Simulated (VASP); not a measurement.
Write the native input for VASP 6.6.1 that does the following.

| Quantity | Value |
| --- | --- |
| Task | single point |
| Functional | LDA |
| Potentials or basis | VASP PAW LDA potentials, release 64 (S, W_sv) |
| Cutoff | 400 eV |
| k mesh | 12 × 12 × 1 |
| Occupations | gaussian, width 0.04 eV |
| Spin | no spin polarisation |
| Dipole correction | yes |
| Further INCAR settings | ALGO = Normal; EDIFF = 1e-06; NBANDS = 20; NELMDL = -8 |

The structure of WS2 (l.a) lies in POSCAR:

```
WS2
1.0
    3.1534345864      0.0000000000      0.0000000000
   -1.5767172932      2.7309544610      0.0000000000
    0.0000000000      0.0000000000     24.3400000000
S W
2 1
Direct
    0.6666666667      0.3333333333      0.3095221717
    0.6666666667      0.3333333333      0.4369323607
    0.3333333333      0.6666666667      0.3732291735
```

One way to write it, as run:

INCAR

```
SYSTEM = WS2
ALGO = Normal
DIPOL = 0.5 0.5 0.373
EDIFF = 1E-6
ENCUT = 400
GGA = CA
GGA_COMPAT = .FALSE.
IDIPOL = 3
ISIF = 2
ISMEAR = 0
LASPH = .TRUE.
LCHARG = .FALSE.
LDIPOL = .TRUE.
LREAL = .FALSE.
LWAVE = .FALSE.
NBANDS = 20
NELM = 120
NELMDL = -8
PREC = Accurate
SIGMA = 0.04
```

KPOINTS

```
k-points
0
G
  12 12 1
  0 0 0
```

Potentials or basis: VASP PAW LDA potentials, release 64 (S, W_sv).

The run is started by

```bash
$ cat potpaw_LDA.64/S/POTCAR potpaw_LDA.64/W_sv/POTCAR > POTCAR
$ mpirun -np 1 vasp_std > vasp.out
```

Results of the run:

```yaml
Largest_force: 0.040 eV/Å
Band_gap_on_the_k_mesh: 1.87 eV, direct
```

Caveat: spin-orbit coupling is left out, which moves the levels of the heavy elements.

It took 43 s on 1 thread of Intel(R) Xeon(R) 6975P-C (Granite Rapids), with other jobs on the host, peak memory 0.24 GiB.
